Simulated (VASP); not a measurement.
Crystal: AgCl.

```
CELL_PARAMETERS angstrom
3.43084 0.00000 0.00000
0.00000 3.43084 0.00000
0.00000 0.00000 3.43084
ATOMIC_POSITIONS crystal
Ag 0.00000 0.00000 0.00000
Cl 0.50000 0.50000 0.50000
```

| Item | Value |
| --- | --- |
| Program | VASP 6.6.1 |
| Task | relaxation of cell and atoms |
| Functional | r2SCAN |
| Potentials or basis | VASP PAW PBE potentials, release 64 (Ag, Cl) |
| Cutoff | 600 eV |
| k mesh | 6 × 6 × 6 |
| Occupations | fermi-dirac, width 0.02 eV |
| Spin | no spin polarisation |

At the start: pressure -1.7 GPa; volume 20.19 Å³/atom.

How do energy, volume and symmetry change on relaxing?

Over 3 steps the energy falls by 3.5 meV/atom and the volume is 19.55 Å³/atom (-3.2 %); space group Pm-3m (No. 221, to 0.1 Å) before and after.

The path:
| step | energy change (eV) | largest force (eV/Å) | pressure (GPa) | volume (Å³) |
| --- | --- | --- | --- | --- |
| 1 | 0.0000 | 0.0000 | -1.71 | 40.38 |
| 2 | -0.0071 | 0.0000 | -0.05 | 39.14 |
| 3 | -0.0071 | 0.0000 | 0.00 | 39.11 |

Final structure:
```
CELL_PARAMETERS angstrom
3.39428 0.00000 0.00000
0.00000 3.39428 0.00000
0.00000 0.00000 3.39428
ATOMIC_POSITIONS crystal
Ag 0.00000 0.00000 0.00000
Cl 0.50000 0.50000 0.50000
```

Caveat: the structure was generated, so it needn't be the stable form of AgCl; the PAW data sets were made with another functional, which shifts forces and pressure a little.

Time and hardware: the r2SCAN cell relaxation behind this (2 atoms in its input) needed 1.7 min of wall time on one MPI rank of AMD EPYC 9755. The command was `mpirun -np 1 vasp_std > vasp.out`. The host was shared with other jobs, which can slow a run.
